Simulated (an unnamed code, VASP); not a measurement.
# Zr2Ti in VASP and in the unnamed code

```
Zr Ti
1.0
     0.00000    3.61981    3.61981
     3.61981    0.00000    3.61981
     3.61981    3.61981    0.00000
Zr Ti
4 2
Direct
  0.62500 0.62500 0.62500
  0.12500 0.62500 0.62500
  0.62500 0.62500 0.12500
  0.62500 0.12500 0.62500
  0.00000 0.00000 0.00000
  0.25000 0.25000 0.25000
```

Alike in both runs: task relaxation of cell and atoms; functional PBE; k mesh 4 × 4 × 4; occupations gaussian, width 0.1 eV; no spin polarisation.

```csv
,VASP,unnamed code
version,VASP 6.6.1,unnamed code
potentials or method,"VASP PAW PBE potentials, release 64 (Zr_sv, Ti_sv)","scalar-relativistic, plane waves, PAW"
plane-wave cutoff (eV),500,420
valence electrons in the cell,72,72
```

The unnamed code gave:

- gap on the k mesh at the Fermi level, each at its own relaxed structure (eV): none
- relaxed volume (Å³/atom): 22.07
- relaxed length of the cell vector where the two differ most in proportion (Å): 5.721

Task: Which values does VASP return?

Result: gap on the k mesh at the Fermi level, each at its own relaxed structure (eV): none; relaxed volume (Å³/atom): 22.10; relaxed length of the cell vector where the two differ most in proportion (Å): 5.724.

A gap of «none» marks a metal or a gap that the smearing closes.

The k mesh is coarse, so the values compare programs but aren't converged. Noted on VASP's run: the volume moved by over 15 %.

Run times:

- unnamed code: 27 s of wall time on 1 thread of an Arm Neoverse V1, started by `dft run input.yaml --threads 1 --pin off --max-ram 2560MiB --backend cpu --events-out ev --progress --plain --runs-dir out`.

Each run was timed once on a host shared with other jobs, which can slow it. The unnamed code's time covers its whole relaxation, of 8 steps. The unnamed code was a development build.
